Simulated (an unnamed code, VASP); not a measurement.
One calculation of Hf2H5, two programs

File INCAR:

```
SYSTEM = Hf2H5
PREC = Accurate
ENCUT = 600
EDIFF = 1E-7
ISMEAR = 0
SIGMA = 0.2
LREAL = .FALSE.
LASPH = .TRUE.
NELM = 100
ALGO = Normal
ISIF = 3
LWAVE = .FALSE.
LCHARG = .FALSE.
GGA = PE
IBRION = 2
NSW = 36
EDIFFG = -0.08
```

Contents of KPOINTS:

```
Automatic mesh
0
G
  5 5 3
  0 0 0
```

The input POSCAR:

```
Hf2H5
1.0
    3.6157174100      0.0000000000      0.0000000000
    0.0000000000      3.6157174100      0.0000000000
    0.0000000000      0.0000000000      5.1080772200
Hf H
2 5
Direct
    0.0000000000      0.0000000000      0.0000000000
    0.5000000000      0.5000000000      0.5000000000
    0.0000000000      0.5000000000      0.7500000000
    0.5000000000      0.0000000000      0.7500000000
    0.0000000000      0.5000000000      0.2500000000
    0.5000000000      0.0000000000      0.2500000000
    0.5000000000      0.5000000000      0.0000000000
```

Input for the unnamed code:

```yaml
crystal:
  lattice:
    - [3.61571741, 0.0, 0.0]
    - [0.0, 3.61571741, 0.0]
    - [0.0, 0.0, 5.10807722]
  atoms:
    - { symbol: Hf, position: [0.0, 0.0, 0.0] }
    - { symbol: Hf, position: [0.5, 0.5, 0.5] }
    - { symbol: H, position: [0.0, 0.5, 0.75] }
    - { symbol: H, position: [0.5, 0.0, 0.75] }
    - { symbol: H, position: [0.0, 0.5, 0.25] }
    - { symbol: H, position: [0.5, 0.0, 0.25] }
    - { symbol: H, position: [0.5, 0.5, 0.0] }
basis:
  ecutwfc: 420
kpoints:
  mp_grid: { grid: [5, 5, 3] }
hamiltonian:
  xc: pbe
scf:
  occupations: { method: gaussian, width: 0.2 }
  lower_state_search: "off"
output:
  forces: true
  stress: true
  eigenvalues: true
relax:
  adjacent_minimum: "off"
  f_tol: 0.08
  max_steps: 16
  cell: { stress_tol: 0.8 }
```

Alike in both runs: task relaxation of cell and atoms; functional PBE; k mesh 5 × 5 × 3; occupations gaussian, width 0.2 eV; no spin polarisation.

|  | VASP | unnamed code |
| --- | --- | --- |
| version | VASP 6.6.1 | unnamed code |
| potentials or method | VASP PAW PBE potentials, release 64 (Hf_pv, H), cutoff 600 eV | scalar-relativistic, plane waves, PAW |
| valence electrons in the cell | 25 | 57 |

```tsv
	VASP	unnamed code	unnamed code less VASP
gap on the k mesh at the Fermi level, each at its own relaxed structure (eV)	none	none	-
relaxed volume (Å³/atom)	7.60	7.66	+0.064
relaxed length of the cell vector where the two differ most in proportion (Å)	4.543	4.487	-0.0556
```

A gap of «none» marks a metal or a gap that the smearing closes. VASP's potentials hold 25 valence electrons a cell and the unnamed code's 57, so a difference there can come from the potentials and not from the codes.

The k mesh is coarse, so the values compare programs but aren't converged. Spin-orbit coupling is off throughout. Noted on VASP's run: the volume moved by over 15 %.

Cost of the runs:

- unnamed code: 12 s of wall time on 1 thread of an Intel Xeon at 2.7 GHz, started by `dft run input.yaml --threads 1 --pin off --max-ram 2560MiB --backend cpu --events-out ev --progress --plain --runs-dir out`.

Each run was timed once on a shared host, so it is rough. The unnamed code's time covers its whole relaxation, of 5 steps. The unnamed code was a development build.
